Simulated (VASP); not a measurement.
Set up this calculation in VASP 6.6.1, as the native input.

| Item | Value |
| --- | --- |
| Task | G0W0 quasiparticle levels |
| Functional | PBE |
| Potentials or basis | VASP PAW PBE potentials, release 64 (Pb_d_GW, O_GW) |
| Cutoff | 500 eV |
| k mesh | 4 × 4 × 4 |
| Occupations | gaussian, width 0.01 eV |
| Spin | no spin polarisation |
| Dipole correction | no |
| GW scheme | G0W0 |
| GW iterations | 1 |
| Cutoff of the response function | 100 |
| Frequency points | 96 |
| Empty bands | 179 |
| Further INCAR settings | ALGO = EVGW0; EDIFF = 1e-08; NBANDS = 201 |

The system is PbO.

```
Pb O
1.0
     3.98040    0.00000    0.00000
     0.00000    3.98040    0.00000
     0.00000    0.00000    5.00091
Pb O
2 2
Cartesian
  0.0000 1.9902 1.1834
  1.9902 0.0000 3.8175
  0.0000 0.0000 0.0000
  1.9902 1.9902 0.0000
```

One way to write it, as run:

POSCAR

```
PbO
1.0
    3.9804039041      0.0000000000      0.0000000000
    0.0000000000      3.9804039041      0.0000000000
    0.0000000000      0.0000000000      5.0009130147
Pb O
2 2
Direct
    0.0000000000      0.5000000000      0.2366325594
    0.5000000000      0.0000000000      0.7633674406
    0.0000000000      0.0000000000      0.0000000000
    0.5000000000      0.5000000000      0.0000000000
```

INCAR.step1

```
  PREC = Accurate
  ENCUT = 500
  EDIFF = 1E-8
  ISMEAR = 0
  SIGMA = 0.01
  LREAL = F
  LASPH = T
  NELM = 100
  ALGO = Normal
  LWAVE = T
  LCHARG = F
  GGA = PE
```

INCAR.step2

```
  PREC = Accurate
  ENCUT = 500
  EDIFF = 1E-8
  ISMEAR = 0
  SIGMA = 0.01
  LREAL = F
  LASPH = T
  NELM = 1
  ALGO = Exact
  LWAVE = T
  LCHARG = F
  GGA = PE
  NBANDS = 201
  LOPTICS = T
  ISTART = 1
```

INCAR.step3

```
  PREC = Accurate
  ENCUT = 500
  EDIFF = 1E-8
  ISMEAR = 0
  SIGMA = 0.01
  LREAL = F
  LASPH = T
  ALGO = EVGW0
  LWAVE = F
  LCHARG = F
  GGA = PE
  NELMGW = 1
  NBANDS = 201
  ENCUTGW = 100.0
  NOMEGA = 96
  PRECFOCK = Fast
  ISTART = 1
  NBANDSGW = 30
  OMEGAMAX = 20
```

KPOINTS

```
regular mesh
0
Gamma
  4 4 4
```

Potentials or basis: VASP PAW PBE potentials, release 64 (Pb_d_GW, O_GW).

Command:

```bash
$ cat potpaw_PBE.64/Pb_d_GW/POTCAR potpaw_PBE.64/O_GW/POTCAR > POTCAR
$ cp INCAR.step1 INCAR
$ mpirun -np 1 vasp_std > vasp.out
$ cp INCAR.step2 INCAR
$ mpirun -np 1 vasp_std > vasp.out
$ cp INCAR.step3 INCAR
$ mpirun -np 1 vasp_std > vasp.out
```

Results of the run:

The quasiparticle gap is 1.61 eV. The least direct quasiparticle gap is 2.20 eV and the band gap of the starting levels on the mesh is 1.23 eV. The least direct gap of the starting levels on the mesh is 2.27 eV.

Caveat: the k points lie up to 0.39 Å⁻¹ apart; bands, screening cutoff and mesh are small and nothing is extrapolated, so the quasiparticle values aren't converged; spin-orbit coupling is left out, which moves the levels of the heavy elements.

It took 43 min on 1 thread of Intel(R) Xeon(R) 6975P-C (Granite Rapids) (shared host), peak memory 1.8 GiB.
